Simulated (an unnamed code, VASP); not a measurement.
Al2O3: VASP beside the unnamed code

```
CELL_PARAMETERS angstrom
1.50084 0.86651 5.76671
-1.50084 0.86651 5.76671
0.00000 -1.73302 5.76671
ATOMIC_POSITIONS crystal
Al 0.80706 0.80706 0.80706
Al 0.30674 0.30674 0.30674
O 0.97183 0.97183 0.97183
O 0.41788 0.41788 0.41788
O 0.19349 0.19349 0.19349
```

Alike in both runs: task single point; functional LDA; k mesh 3 × 3 × 3; occupations gaussian, width 0.1 eV; collinear spin.

|  | VASP | unnamed code |
| --- | --- | --- |
| version | VASP 6.6.1 | unnamed code |
| potentials or method | VASP PAW LDA potentials, release 64 (Al, O), cutoff 600 eV | scalar-relativistic, plane waves, PAW |
| valence electrons in the cell | 24 | 24 |

|  | VASP | unnamed code | unnamed code less VASP |
| --- | --- | --- | --- |
| gap on the k mesh at the Fermi level (eV) | 4.21 | 4.21 | -0.005 |
| least direct gap on the mesh (eV) | 4.21 | 4.21 | -0.005 |
| pressure (GPa) | -3.2 | -3.8 | -0.61 |
| traceless stress, the component that is largest in VASP (GPa) | -2.10 | -1.62 | +0.486 |
| rms of the force components (eV/Å) | 0.017 | 0.018 | +0.0008 |

LDA's correlation is that of Perdew and Zunger in VASP and of Perdew and Wang (1992) in the unnamed code. Atom by atom the forces differ by 0.002 eV/Å (rms over components). The unnamed code's warnings: no starting moments, stability check not made.

The k mesh is coarse, so the values compare programs but aren't converged.

How long it took:

|  | VASP | unnamed code |
| --- | --- | --- |
| wall time | not given | 4.3 s |
| run on | 1 core | 1 thread |
| processor | Intel Xeon Platinum 8375C (Ice Lake) | not recorded |
| launch command | `mpirun -np 1 vasp_std > vasp.out` | `dft run input.yaml --threads 1 --pin off --max-ram 1331MiB --backend cpu --events-out ev --progress --plain --runs-dir out` |

Each time is that of a single run on a host shared with other jobs, which can slow it. A run may also have computed things that aren't shown. The unnamed code was a development build.
